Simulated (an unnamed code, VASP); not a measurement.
**N: VASP beside the unnamed code**

```
N
1.0
     4.16723    0.00000    0.00000
    -2.08362    3.60893    0.00000
     0.00000    0.00000    7.00600
N
4
Cartesian
  2.0836 1.2030 4.7015
  2.0836 1.2030 5.8075
  0.0000 2.4060 1.1985
  0.0000 2.4060 2.3045
```

Alike in both runs: functional PBE0; k mesh 4 × 4 × 2; occupations fermi-dirac, width 0.05 eV; no spin polarisation.

|  | VASP | unnamed code |
| --- | --- | --- |
| version | VASP 6.6.1 | unnamed code |
| potentials or method | VASP PAW PBE potentials, release 64 (N) | unnamed-code PAW |
| plane-wave cutoff (eV) | 520 | 420 |
| valence electrons in the cell | 20 | 20 |
| task | single point | band structure |

```tsv
	VASP	unnamed code	unnamed code less VASP
gap on the k mesh at the Fermi level (eV)	10.22	10.28	+0.058
least direct gap on the mesh (eV)	10.44	10.49	+0.052
pressure (GPa)	-0.7	-2.6	-1.97
traceless stress, the component that is largest in VASP (GPa)	-1.31	-5.67	-4.361
rms of the force components (eV/Å)	0.343	1.489	+1.1453
```

Atom by atom the forces differ by 1.145 eV/Å (rms over components).

The k mesh is coarse, so the values compare programs but aren't converged. Noted on VASP's run: the standard files for N, O and F lose accuracy on very short bonds. Noted on the unnamed code's run: the k mesh misses the band edges, so the gap on the mesh is wider than the one along the path.

Cost of the runs:

- unnamed code: 92 s of wall time on 2 threads of an Arm Neoverse V1, started by `dft run input.yaml --threads 2 --pin off --max-ram 5632MiB --backend cpu --events-out ev --progress --plain --runs-dir out`.

Each run was timed once on a host shared with other jobs, which can slow it. A time includes anything else that the run computed. The unnamed code was a development build.
